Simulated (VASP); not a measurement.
# Sb (Fm-3m) in VASP: relaxation of cell and atoms with r2SCAN

Aim: the relaxation of cell and atoms of Sb with r2SCAN.

Program: VASP 6.6.1. These are calculated values, not measurements. Logs are shortened: lines on timing, memory, paths and dates and some standing lists are left out, and cuts for length are marked.

**1. The cell of the first run**

The structure is cubic, space group Fm-3m (No. 225). The conventional cell has a = 4.940 Å, b = 4.940 Å, c = 4.940 Å, α = 90.00°, β = 90.00°, γ = 90.00°. Within 4.6 Å of Sb (site symmetry m-3m) lie 12 Sb at 3.49 Å.

This isn't the form of Sb at room conditions, which is rhombohedral.

**2. Relaxation of cell and atoms, r2SCAN**

Input file POSCAR:

```
Sb
1.0
    0.0000000000      2.4700000000      2.4700000000
    2.4700000000      0.0000000000      2.4700000000
    2.4700000000      2.4700000000      0.0000000000
Sb
1
Direct
    0.0000000000      0.0000000000      0.0000000000
```

Input file INCAR.step1:

```
SYSTEM = Sb
  PREC = Accurate
  ENCUT = 550
  ISMEAR = -1
  SIGMA = 0.1
  LREAL = .FALSE.
  LASPH = .TRUE.
  NELM = 120
  GGA = PE
  ALGO = Normal
  EDIFF = 1E-5
  LWAVE = .TRUE.
  LCHARG = .FALSE.
  GGA_COMPAT = .FALSE.
  IBRION = 2
  ISIF = 3
  EDIFFG = -0.005
  NELMIN = 4
  NSW = 100
```

Input file INCAR.step2:

```
SYSTEM = Sb
  PREC = Accurate
  ENCUT = 550
  EDIFF = 1E-7
  ISMEAR = -1
  SIGMA = 0.1
  LREAL = .FALSE.
  LASPH = .TRUE.
  NELM = 120
  ALGO = Normal
  ISIF = 3
  LWAVE = .FALSE.
  LCHARG = .FALSE.
  METAGGA = R2SCAN
  LMIXTAU = .TRUE.
  IBRION = 2
  NSW = 60
  EDIFFG = -0.03
  ISTART = 1
  GGA_COMPAT = .FALSE.
  NELMIN = 4
```

Input file KPOINTS:

```
regular mesh
0
G
  7 7 7
  0 0 0
```

Potentials or basis: VASP PAW PBE potentials, release 64 (Sb).

Launch:

```bash
cat potpaw_PBE.64/Sb/POTCAR > POTCAR
cp INCAR.step1 INCAR
mpirun -np 1 vasp_std > vasp.out
cp INCAR.step2 INCAR
mpirun -np 1 vasp_std > vasp.out
```

OUTCAR:

```text
SYSTEM = Sb
   PREC = Accurate
   ENCUT = 550
   EDIFF = 1E-7
   ISMEAR = -1
   LREAL = .FALSE.
   LASPH = .TRUE.
   NELM = 120
   ISIF = 3
   METAGGA = R2SCAN
   IBRION = 2
   NSW = 60
   EDIFFG = -0.03
   ISTART = 1
   NELMIN = 4

 ion  position               nearest neighbor table
   1  0.000  0.000  0.000-

  LATTYP: Found a face centered cubic cell.
 ALAT       =     4.9400000000

  Lattice vectors:

 A1 = (   0.0000000000,   2.4700000000,   2.4700000000)
 A2 = (   2.4700000000,   0.0000000000,   2.4700000000)
 A3 = (   2.4700000000,   2.4700000000,   0.0000000000)

Analysis of symmetry for initial positions (statically):
=====================================================================
 Subroutine PRICEL returns:
 Original cell was already a primitive cell.

 Routine SETGRP: Setting up the symmetry group for a
 face centered cubic supercell.

 Subroutine GETGRP returns: Found 48 space group operations
 (whereof 48 operations were pure point group operations)
 out of a pool of 48 trial point group operations.

The static configuration has the point symmetry O_h .

Analysis of symmetry for dynamics (positions and initial velocities):
=====================================================================
 Subroutine PRICEL returns:
 Original cell was already a primitive cell.

 Routine SETGRP: Setting up the symmetry group for a
 face centered cubic supercell.

 Subroutine GETGRP returns: Found 48 space group operations
 (whereof 48 operations were pure point group operations)
 out of a pool of 48 trial point group operations.

The dynamic configuration has the point symmetry O_h .

 Subroutine INISYM returns: Found 48 space group operations
 (whereof 48 operations are pure point group operations),
 and found     1 'primitive' translations

----------------------------------------------------------------------------------------

                                     Primitive cell

  volume of cell :      30.1384

  direct lattice vectors                    reciprocal lattice vectors
     0.000000000  2.470000000  2.470000000    -0.202429150  0.202429150  0.202429150
     2.470000000  0.000000000  2.470000000     0.202429150 -0.202429150  0.202429150
     2.470000000  2.470000000  0.000000000     0.202429150  0.202429150 -0.202429150

  length of vectors
[... 60 lines left out ...]
   dimension x,y,z NGX =    28 NGY =   28 NGZ =   28
   dimension x,y,z NGXF=    56 NGYF=   56 NGZF=   56
   ions per type =               1
   NGX,Y,Z   is equivalent  to a cutoff of  13.33, 13.33, 13.33 a.u.
   NGXF,Y,Z  is equivalent  to a cutoff of  26.65, 26.65, 26.65 a.u.
 SYSTEM =  Sb
   PREC   = accura    normal or accurate (medium, high low for compatibility)
   ISTART =      1    job   : 0-new  1-cont  2-samecut
   ICHARG =      0    charge: 1-file 2-atom 10-const
   ISPIN  =      1    spin polarized calculation?
   LNONCOLLINEAR =      F non collinear calculations
   LSORBIT =      F    spin-orbit coupling
   LASPH  =      T    aspherical Exc in radial PAW
   ENCUT  =  550.0 eV  40.42 Ry    6.36 a.u.   6.68  6.68  6.68*2*pi/ulx,y,z
   NELM   =    120;   NELMIN=  4; NELMDL=  0     # of ELM steps
   EDIFF  = 0.1E-06   stopping-criterion for ELM
   LREAL  =      F    real-space projection
   EDIFFG = -.3E-01   stopping-criterion for IOM
   NSW    =     60    number of steps for IOM
   IBRION =      2    ionic relax: 0-MD 1-quasi-New 2-CG
   NFREE  =      1    steps in history (QN), initial steepest desc. (CG)
   ISIF   =      3    stress and relaxation
   ISYM   =      2    0-nonsym 1-usesym 2-fastsym
   POTIM  = 0.5000    time-step for ionic-motion
   TEBEG  =    0.0;   TEEND  =   0.0 temperature during run
   PSTRESS=    0.0 pullay stress
   NELECT =       5.0000    total number of electrons
   NUPDOWN=      -1.0000    fix difference up-down
   EMIN   =  10.00;   EMAX   =-10.00  energy-range for DOS
   EFERMI =   0.00;   METHOD = LEGACY
   ISMEAR =    -1;   SIGMA  =   0.10  broadening in eV -4-tet -1-fermi 0-gaus
   EFERMI_NEDOS =   21; number of points for ismear=-14 and -15
   IALGO  =     38    algorithm
   IMIX   =      4    mixing-type and parameters
     AMIX     =   0.40;   BMIX     =  1.00
     AMIX_MAG =   1.60;   BMIX_MAG =  1.00
  volume/ion in A,a.u.               =      30.14       203.38
  Fermi-wavevector in a.u.,A,eV,Ry     =   0.899548  1.699900 11.009663  0.809187
  Thomas-Fermi vector in A             =   2.022396
   LORBIT       =      0    0 simple, 1 ext, 2 COOP (PROOUT), +10 PAW based schemes
   METAGGA = R2SCAN    functional components
   LHFCALC =     F    Hartree Fock is set to
   AEXX    =    0.0000 exact exchange contribution
   IVDW    =     0    specifies the selected vdW correction
   LEPSILON=     F    determine dielectric tensor
   LRPA    =     F    only Hartree local field effects (RPA)
 conjugate gradient relaxation of ions
 non-spin polarized calculation
  energy-cutoff  :      550.00
  volume of cell :       30.14
 maximum number of plane-waves:       905
   NGX = 13   NGY = 13   NGZ = 13

--------------------------------------- Ionic step        1  -------------------------------------------

 number of electron       5.0000000 magnetization

 Free energy of the ion-electron system (eV)
  ---------------------------------------------------
  ext. energy  EPLUGINS =         0.00000000
  ---------------------------------------------------
  free energy    TOTEN  =       -25.18362347 eV

  energy without entropy =      -25.14331996  energy(sigma->0) =      -25.16347171

------------------------ aborting loop because EDIFF is reached ----------------------------------------

  FORCE on cell =-STRESS in cart. coord.  units (eV):
  Direction    XX          YY          ZZ          XY          YZ          ZX
  --------------------------------------------------------------------------------------
  -------------------------------------------------------------------------------------
  Total       -0.9198466     -0.9198466     -0.9198466      0.0000000     -0.0000000      0.0000000
  in kB      -48.8995801    -48.8995801    -48.8995801      0.0000000     -0.0000000      0.0000000
  external PRESSURE =     -48.8995801 kB  Pullay stress =       0.0000000 kB
[... 57 lines left out ...]
--------------------------------------- Ionic step        3  -------------------------------------------

 number of electron       5.0000000 magnetization

 Free energy of the ion-electron system (eV)
  ---------------------------------------------------
  ext. energy  EPLUGINS =         0.00000000
  ---------------------------------------------------
  free energy    TOTEN  =       -25.23840687 eV

  energy without entropy =      -25.19927139  energy(sigma->0) =      -25.21883913

 E-fermi :   8.2637     XC(G=0): -10.8439

 val. band max:        8.2417059949   @ k =   0.2857   0.1429   0.0000
 cond. band min:       8.4497195542   @ k =   0.2857   0.2857   0.0000
 fundamental gap:      0.2080135594
 Fermi energy:         8.2636622975

 k-point     1 :       0.0000    0.0000    0.0000
  band No.  band energies     occupation
      1      -5.1123      2.00000
      2      14.1286      0.00000
      3      14.1286      0.00000
      4      14.1286      0.00000
      5      18.9046      0.00000
      6      18.9046      0.00000
[... 197 lines left out ...]
  FREE ENERGIE OF THE ION-ELECTRON SYSTEM (eV)
  ---------------------------------------------------
  free  energy   TOTEN  =       -25.2384068705 eV

  energy  without entropy=      -25.1992713945  energy(sigma->0) =      -25.21883913

 reached required accuracy - stopping structural energy minimisation
```

OUTCAR.step1:

```text
SYSTEM = Sb
   PREC = Accurate
   ENCUT = 550
   ISMEAR = -1
   LREAL = .FALSE.
   LASPH = .TRUE.
   NELM = 120
   GGA = PE
   EDIFF = 1E-5
   IBRION = 2
   ISIF = 3
   EDIFFG = -0.005
[... 452 lines left out ...]
 cond. band min:       8.1450026692   @ k =   0.4286   0.2857   0.1429
 fundamental gap:      0.0132379735
 Fermi energy:         8.1350938431

 k-point     1 :       0.0000    0.0000    0.0000
  band No.  band energies     occupation
      1      -4.4776      2.00000
      2      13.5536      0.00000
      3      13.5536      0.00000
      4      13.5536      0.00000
      5      18.2456      0.00000
      6      18.2456      0.00000
[... 197 lines left out ...]
  FREE ENERGIE OF THE ION-ELECTRON SYSTEM (eV)
  ---------------------------------------------------
  free  energy   TOTEN  =        -3.8304882009 eV

  energy  without entropy=       -3.7905203732  energy(sigma->0) =       -3.81050429

 reached required accuracy - stopping structural energy minimisation
```

It took 65 s on 1 thread of AMD EPYC 7R13 (Zen 3), shared host; peak memory 0.14 GiB.

What came out:

- Free energy: -25.2384 eV
- Relaxed volume: 26.89 Å³/atom
- Relaxed cell: a = 3.363 Å, b = 3.363 Å, c = 3.363 Å, α = 60.00°, β = 60.00°, γ = 60.00°
- Space group after relaxing (to 0.1 Å): Fm-3m (No. 225)
- Energy gained by relaxing: 54.8 meV/atom
- Ionic steps: 3
- Pressure after relaxing: 0.0 GPa
- Band gap on the k mesh: zero (an odd number of electrons rules out a gap without spin polarisation)

The path:
```tsv
step	energy change (eV)	largest force (eV/Å)	pressure (GPa)	volume (Å³)
1	0.0000	0.0000	-4.89	30.14
2	-0.0526	0.0000	1.29	26.30
3	-0.0548	0.0000	-0.04	26.89
```

Final structure:
```
Sb
1.0
     0.00000    2.37774    2.37774
     2.37774    0.00000    2.37774
     2.37774    2.37774    0.00000
Sb
1
Direct
  0.00000 0.00000 0.00000
```

Levels at points of the mesh, in eV from the Fermi level:
```csv
k point,band 1,band 2,band 3,band 4,band 5,band 6
"(0.00, 0.00, 0.00)",-13.38,5.86,5.86,5.86,10.64,10.64
```

Caveat: the PAW data sets were made with another functional, which shifts forces and pressure a little; spin-orbit coupling is left out, which moves the levels of the heavy elements; an odd number of electrons without spin polarisation forces a metal; a magnetic or distorted state may lie lower.

The gap in the log of VASP goes by the Fermi energy; the results here count the filled bands.